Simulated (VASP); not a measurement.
A run of VASP 6.6.1 is set up as follows.

File INCAR:

```
SYSTEM = BN
ALGO = Normal ; EDIFF = 1E-6
ENCUT = 600 ; GGA = PE
GGA_COMPAT = .False. ; ISIF = 2
ISMEAR = 0 ; IVDW = 12
LASPH = .True. ; LCHARG = .True.
LELF = .True. ; LREAL = .False.
LVHAR = .True. ; LWAVE = .False.
NBANDS = 16 ; NELM = 120
PREC = Accurate ; SIGMA = 0.02
```

The input KPOINTS:

```
k-points
0
Gamma
  12 12 4
  0 0 0
```

POSCAR

```
BN
1.0
    2.4975401097      0.0000000000      0.0000000000
   -1.2487700548      2.1629331819      0.0000000000
    0.0000000000      0.0000000000      6.0631206428
B N
2 2
Direct
    0.3333333333      0.6666666667      0.2500000000
    0.6666666667      0.3333333333      0.7500000000
    0.3333333333      0.6666666667      0.7500000000
    0.6666666667      0.3333333333      0.2500000000
```

Potentials or basis: VASP PAW PBE potentials, release 64 (B, N).

Command:

```sh
$ cat potpaw_PBE.64/B/POTCAR potpaw_PBE.64/N/POTCAR > POTCAR
$ mpirun -np 1 vasp_std > vasp.out
```

Problem. Estimate the band gap on the k mesh.

Solution. 4.11 eV (least direct gap 4.41 eV).

Problem. What does it give for the dispersion energy per atom?

Solution. -0.158 eV.

Problem. Estimate the pressure.

Solution. 4.1 GPa.

Stress tensor (GPa, compression positive):
```
4.15 0.00 0.00
0.00 4.15 0.00
0.00 0.00 3.88
```

Caveat: the cell stands under pressure. A k mesh can miss the band edges.

The PBE+D3(BJ) single point behind this (4 atoms in its input) needed 26 s of wall time on one MPI rank of Intel Xeon 8481C. The host was shared, so the time is rough.
